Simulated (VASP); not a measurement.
# MgO (rock salt type) (Fm-3m) in VASP: a series of runs

The runs below take MgO (rock salt type) through single point, with PBE.

Everything below comes from runs of VASP 6.6.1. Logs are shortened: lines on timing, memory, paths and dates and some standing lists are left out, and cuts for length are marked.

## Step 1: The cell of the first run

It takes space group Fm-3m (No. 225, cubic). Conventional cell: a = 4.167 Å, b = 4.167 Å, c = 4.167 Å, α = 90.00°, β = 90.00°, γ = 90.00°. Mg (site symmetry m-3m) has 6 O at 2.08 Å within 2.8 Å. Within 2.8 Å of O (site symmetry m-3m) lie 6 Mg at 2.08 Å.

## Step 2: Single point, PBE

Input file INCAR:

```
SYSTEM = MgO
  ALGO = Normal
  EDIFF = 1E-6
  ENCUT = 600
  GGA = PE
  GGA_COMPAT = .FALSE.
  ISIF = 2
  ISMEAR = -1
  LASPH = .TRUE.
  LCHARG = .FALSE.
  LREAL = .FALSE.
  LWAVE = .FALSE.
  NBANDS = 11
  NELM = 120
  PREC = Accurate
  SIGMA = 0.06122561905347299
```

Input file KPOINTS:

```
k-points
0
G
  22 22 22
  0 0 0
```

Input file POSCAR:

```
MgO
1.0
    0.0000000000      2.0837259064      2.0837259064
    2.0837259064      0.0000000000      2.0837259064
    2.0837259064      2.0837259064      0.0000000000
Mg O
1 1
Direct
    0.0000000000      0.0000000000      0.0000000000
    0.5000000000      0.5000000000      0.5000000000
```

Potentials or basis: VASP PAW PBE potentials, release 64 (Mg, O).

Launch:

```bash
$ cat potpaw_PBE.64/Mg/POTCAR potpaw_PBE.64/O/POTCAR > POTCAR
$ mpirun -np 1 vasp_std > vasp.out
```

OUTCAR:

```text
SYSTEM = MgO
   EDIFF = 1E-6
   ENCUT = 600
   GGA = PE
   ISIF = 2
   ISMEAR = -1
   LASPH = .TRUE.
   LREAL = .FALSE.
   NELM = 120
   PREC = Accurate

 ion  position               nearest neighbor table
   1  0.000  0.000  0.000-   2 2.08   2 2.08   2 2.08   2 2.08   2 2.08   2 2.08
   2  0.500  0.500  0.500-   1 2.08   1 2.08   1 2.08   1 2.08   1 2.08   1 2.08

  LATTYP: Found a face centered cubic cell.
 ALAT       =     4.1674518128

  Lattice vectors:

 A1 = (   0.0000000000,   2.0837259064,   2.0837259064)
 A2 = (   2.0837259064,   0.0000000000,   2.0837259064)
 A3 = (   2.0837259064,   2.0837259064,   0.0000000000)

Analysis of symmetry for initial positions (statically):
=====================================================================
 Subroutine PRICEL returns:
 Original cell was already a primitive cell.

 Routine SETGRP: Setting up the symmetry group for a
 face centered cubic supercell.

 Subroutine GETGRP returns: Found 48 space group operations
 (whereof 48 operations were pure point group operations)
 out of a pool of 48 trial point group operations.

The static configuration has the point symmetry O_h .

Analysis of symmetry for dynamics (positions and initial velocities):
=====================================================================
 Subroutine PRICEL returns:
 Original cell was already a primitive cell.

 Routine SETGRP: Setting up the symmetry group for a
 face centered cubic supercell.

 Subroutine GETGRP returns: Found 48 space group operations
 (whereof 48 operations were pure point group operations)
 out of a pool of 48 trial point group operations.

The dynamic configuration has the point symmetry O_h .

 Subroutine INISYM returns: Found 48 space group operations
 (whereof 48 operations are pure point group operations),
 and found     1 'primitive' translations

----------------------------------------------------------------------------------------

                                     Primitive cell

  volume of cell :      18.0947

  direct lattice vectors                    reciprocal lattice vectors
     0.000000000  2.083725906  2.083725906    -0.239954784  0.239954784  0.239954784
     2.083725906  0.000000000  2.083725906     0.239954784 -0.239954784  0.239954784
     2.083725906  2.083725906  0.000000000     0.239954784  0.239954784 -0.239954784

  length of vectors
     2.946833437  2.946833437  2.946833437     0.415613878  0.415613878  0.415613878

  position of ions in fractional coordinates (direct lattice)
     0.000000000  0.000000000  0.000000000
     0.500000000  0.500000000  0.500000000

  ion indices of the primitive-cell ions
   primitive index   ion index
                 1           1
                 2           2

----------------------------------------------------------------------------------------

 KPOINTS: k-points

Automatic generation of k-mesh.
 Grid dimensions read from file:
 generate k-points for:   22   22   22

 Generating k-lattice:

  Cartesian coordinates                     Fractional coordinates (reciprocal lattice)
    -0.010907036  0.010907036  0.010907036     0.045454545  0.000000000  0.000000000
     0.010907036 -0.010907036  0.010907036     0.000000000  0.045454545  0.000000000
     0.010907036  0.010907036 -0.010907036     0.000000000  0.000000000  0.045454545

  Length of vectors
     0.018891540  0.018891540  0.018891540

  Shift w.r.t. Gamma in fractional coordinates (k-lattice)
     0.000000000  0.000000000  0.000000000

 Subroutine IBZKPT returns following result:
 ===========================================

 Found    328 irreducible k-points:

 Following reciprocal coordinates:
            Coordinates               Weight
  0.000000  0.000000  0.000000      1.000000
  0.045455  0.000000  0.000000      8.000000
  0.090909  0.000000  0.000000      8.000000
  0.136364  0.000000  0.000000      8.000000
  0.181818  0.000000  0.000000      8.000000
  0.227273  0.000000  0.000000      8.000000
[... 16 lines left out ...]
  0.500000  0.045455  0.000000     24.000000
 -0.454545  0.045455  0.000000     24.000000
 [... further k-points ...]
   k-points           NKPTS =    328   k-points in BZ     NKDIM =    328   number of bands    NBANDS=     11
   number of dos      NEDOS =    301   number of ions     NIONS =      2
   total plane-waves  NPLWV =  13824
   dimension x,y,z NGX =    24 NGY =   24 NGZ =   24
   dimension x,y,z NGXF=    48 NGYF=   48 NGZF=   48
   ions per type =               1   1
   NGX,Y,Z   is equivalent  to a cutoff of  13.54, 13.54, 13.54 a.u.
   NGXF,Y,Z  is equivalent  to a cutoff of  27.08, 27.08, 27.08 a.u.
 SYSTEM =  MgO
   PREC   = accura    normal or accurate (medium, high low for compatibility)
   ISTART =      0    job   : 0-new  1-cont  2-samecut
   ICHARG =      2    charge: 1-file 2-atom 10-const
   ISPIN  =      1    spin polarized calculation?
   LNONCOLLINEAR =      F non collinear calculations
   LSORBIT =      F    spin-orbit coupling
   LASPH  =      T    aspherical Exc in radial PAW
   ENCUT  =  600.0 eV  44.10 Ry    6.64 a.u.   5.89  5.89  5.89*2*pi/ulx,y,z
   NELM   =    120;   NELMIN=  2; NELMDL= -5     # of ELM steps
   EDIFF  = 0.1E-05   stopping-criterion for ELM
   LREAL  =      F    real-space projection
   EDIFFG = 0.1E-04   stopping-criterion for IOM
   NSW    =      0    number of steps for IOM
   IBRION =     -1    ionic relax: 0-MD 1-quasi-New 2-CG
   NFREE  =      0    steps in history (QN), initial steepest desc. (CG)
   ISIF   =      2    stress and relaxation
   ISYM   =      2    0-nonsym 1-usesym 2-fastsym
   POTIM  = 0.5000    time-step for ionic-motion
   TEBEG  =    0.0;   TEEND  =   0.0 temperature during run
   PSTRESS=    0.0 pullay stress
   NELECT =       8.0000    total number of electrons
   NUPDOWN=      -1.0000    fix difference up-down
   EMIN   =  10.00;   EMAX   =-10.00  energy-range for DOS
   EFERMI =   0.00;   METHOD = LEGACY
   ISMEAR =    -1;   SIGMA  =   0.06  broadening in eV -4-tet -1-fermi 0-gaus
   EFERMI_NEDOS =   21; number of points for ismear=-14 and -15
   IALGO  =     38    algorithm
   IMIX   =      4    mixing-type and parameters
     AMIX     =   0.40;   BMIX     =  1.00
     AMIX_MAG =   1.60;   BMIX_MAG =  1.00
  volume/ion in A,a.u.               =       9.05        61.05
  Fermi-wavevector in a.u.,A,eV,Ry     =   1.247156  2.356784 21.162488  1.555399
  Thomas-Fermi vector in A             =   2.381301
   LORBIT       =      0    0 simple, 1 ext, 2 COOP (PROOUT), +10 PAW based schemes
   GGA     = PE    functional components
   LHFCALC =     F    Hartree Fock is set to
   AEXX    =    0.0000 exact exchange contribution
   IVDW    =     0    specifies the selected vdW correction
   LEPSILON=     F    determine dielectric tensor
   LRPA    =     F    only Hartree local field effects (RPA)
 non-spin polarized calculation
  energy-cutoff  :      600.00
  volume of cell :       18.09
 maximum number of plane-waves:       620
   NGX = 11   NGY = 11   NGZ = 11

 number of electron       8.0000001 magnetization

 Free energy of the ion-electron system (eV)
  ---------------------------------------------------
  ext. energy  EPLUGINS =         0.00000000
  ---------------------------------------------------
  free energy    TOTEN  =       -11.88363675 eV

  energy without entropy =      -11.88363675  energy(sigma->0) =      -11.88363675

 E-fermi :   4.6464     XC(G=0): -11.2306

 val. band max:        3.4287390716   @ k =   0.0000   0.0000   0.0000
 cond. band min:       8.4740023117   @ k =   0.0000   0.0000   0.0000
 fundamental gap:      5.0452632401
 Fermi energy:         4.6464147936

 k-point     1 :       0.0000    0.0000    0.0000
  band No.  band energies     occupation
      1     -14.0006      2.00000
      2       3.4287      2.00000
      3       3.4287      2.00000
      4       3.4287      2.00000
      5       8.4740      0.00000
      6      19.4120      0.00000
      7      19.4120      0.00000
      8      19.4120      0.00000
      9      23.4127      0.00000
     10      25.2257      0.00000
     11      25.2257      0.00000

 k-point     2 :       0.0455    0.0000    0.0000
  band No.  band energies     occupation
      1     -13.9772      2.00000
      2       3.2776      2.00000
      3       3.4135      2.00000
      4       3.4135      2.00000
      5       8.6191      0.00000
      6      19.0573      0.00000
      7      19.4669      0.00000
      8      19.4669      0.00000
      9      23.8807      0.00000
     10      25.0391      0.00000
     11      25.0391      0.00000

 k-point     3 :       0.0909    0.0000    0.0000
  band No.  band energies     occupation
      1     -13.9080      2.00000
      2       2.8738      2.00000
      3       3.3693      2.00000
      4       3.3693      2.00000
      5       9.0027      0.00000
      6      18.3128      0.00000
      7      19.6230      0.00000
      8      19.6230      0.00000
      9      24.6310      0.00000
     10      24.6310      0.00000
     11      24.9096      0.00000

 k-point     4 :       0.1364    0.0000    0.0000
  band No.  band energies     occupation
      1     -13.7967      2.00000
      2       2.3135      2.00000
      3       3.3008      2.00000
      4       3.3008      2.00000
      5       9.5202      0.00000
      6      17.5348      0.00000
      7      19.8520      0.00000
      8      19.8520      0.00000
      9      24.2142      0.00000
     10      24.2142      0.00000
     11      25.8818      0.00000
[... 239 lines left out ...]
 k-point    22 :       0.4545    0.0455    0.0000
  band No.  band energies     occupation
      1     -12.6847      2.00000
      2      -1.1620      2.00000
      3       2.6971      2.00000
      4       2.7335      2.00000
      5      11.6282      0.00000
      6      16.2905      0.00000
      7      19.8507      0.00000
      8      20.1688      0.00000
      9      25.2053      0.00000
     10      25.6606      0.00000
     11      26.3091      0.00000

 k-point    23 :       0.5000    0.0455    0.0000
  band No.  band energies     occupation
      1     -12.6302      2.00000
      2      -1.2908      2.00000
      3       2.6628      2.00000
      4       2.7236      2.00000
      5      11.6362      0.00000
      6      16.3737      0.00000
      7      19.8049      0.00000
      8      20.1322      0.00000
      9      25.1519      0.00000
     10      26.0721      0.00000
     11      26.4040      0.00000

 k-point    24 :      -0.4545    0.0455    0.0000
  band No.  band energies     occupation
      1     -12.6413      2.00000
      2      -1.2645      2.00000
      3       2.6551      2.00000
      4       2.7395      2.00000
      5      11.6356      0.00000
      6      16.3575      0.00000
      7      19.8134      0.00000
      8      20.1410      0.00000
      9      25.1706      0.00000
     10      26.1418      0.00000
     11      26.2046      0.00000

 [... further k-points ...]

------------------------ aborting loop because EDIFF is reached ----------------------------------------

  FORCE on cell =-STRESS in cart. coord.  units (eV):
  Direction    XX          YY          ZZ          XY          YZ          ZX
  --------------------------------------------------------------------------------------
  -------------------------------------------------------------------------------------
  Total        1.0641084      1.0641084      1.0641084      0.0000000      0.0000000      0.0000000
  in kB       94.2203426     94.2203426     94.2203426      0.0000000      0.0000000      0.0000000
  external PRESSURE =      94.2203426 kB  Pullay stress =       0.0000000 kB

 VOLUME and BASIS-vectors are now :
 -----------------------------------------------------------------------------
  energy-cutoff  :      600.00
  volume of cell :       18.09
      direct lattice vectors                 reciprocal lattice vectors
     0.000000000  2.083725906  2.083725906    -0.239954784  0.239954784  0.239954784
     2.083725906  0.000000000  2.083725906     0.239954784 -0.239954784  0.239954784
     2.083725906  2.083725906  0.000000000     0.239954784  0.239954784 -0.239954784

 POSITION                                       TOTAL-FORCE (eV/Angst)
 -----------------------------------------------------------------------------------
      0.00000      0.00000      0.00000        -0.000000      0.000000      0.000000
      2.08373      2.08373      2.08373         0.000000     -0.000000      0.000000
 -----------------------------------------------------------------------------------
    total drift:                               -0.000000     -0.000000      0.000000

  FREE ENERGIE OF THE ION-ELECTRON SYSTEM (eV)
  ---------------------------------------------------
  free  energy   TOTEN  =       -11.8836367481 eV

  energy  without entropy=      -11.8836367481  energy(sigma->0) =      -11.88363675
```

Run time: 43 s. Hardware: 1 thread of Intel Xeon 8481C, shared host; peak memory 0.21 GiB.

Results:

| Quantity | Value |
| --- | --- |
| Free energy | -11.8836 eV |
| Pressure | 9.4 GPa |
| Band gap on the k mesh | 5.05 eV |

Caveat: the cell stands under pressure.

## Step 3: Single point, PBE

This run uses another cell than the first one, of 9.24 Å³/atom.

Input file INCAR:

```
SYSTEM = MgO
PREC = Accurate
ENCUT = 600
EDIFF = 1E-6
ISMEAR = -1
SIGMA = 0.06122561905347299
LREAL = .FALSE.
LASPH = .TRUE.
NELM = 120
ALGO = Normal
ISIF = 2
LWAVE = .FALSE.
LCHARG = .FALSE.
GGA = PE
NBANDS = 11
GGA_COMPAT = .FALSE.
```

Input file KPOINTS:

```
Automatic mesh
0
G
  22 22 22
  0 0 0
```

Input file POSCAR:

```
MgO
1.0
    0.0000000000      2.0984005160      2.0984005160
    2.0984005160      0.0000000000      2.0984005160
    2.0984005160      2.0984005160      0.0000000000
Mg O
1 1
Direct
    0.0000000000      0.0000000000      0.0000000000
    0.5000000000      0.5000000000      0.5000000000
```

Potentials or basis: VASP PAW PBE potentials, release 64 (Mg, O).

Launch:

```bash
$ cat potpaw_PBE.64/Mg/POTCAR potpaw_PBE.64/O/POTCAR > POTCAR
$ mpirun -np 1 vasp_std > vasp.out
```

Run time: 35 s. Hardware: 1 thread of Intel Xeon 8481C, shared host; peak memory 0.21 GiB.

Results (log left out):

* Free energy: -11.9026 eV
* Pressure: 5.6 GPa
* Band gap on the k mesh: 4.83 eV

Levels at points of the mesh, in eV from the valence-band top:
| k point | band 1 | band 2 | band 3 | band 4 | band 5 | band 6 | band 7 | band 8 |
| --- | --- | --- | --- | --- | --- | --- | --- | --- |
| (0.00, 0.00, 0.00) | -17.32 | 0.00 | 0.00 | 0.00 | 4.83 | 15.86 | 15.86 | 15.86 |
| (0.50, 0.00, 0.00) | -16.01 | -4.66 | -0.67 | -0.67 | 7.97 | 12.73 | 16.43 | 16.43 |
| (0.50, 0.50, 0.00) | -15.75 | -4.13 | -1.36 | -1.36 | 9.13 | 10.09 | 13.22 | 19.14 |

Caveat: the cell stands under pressure.
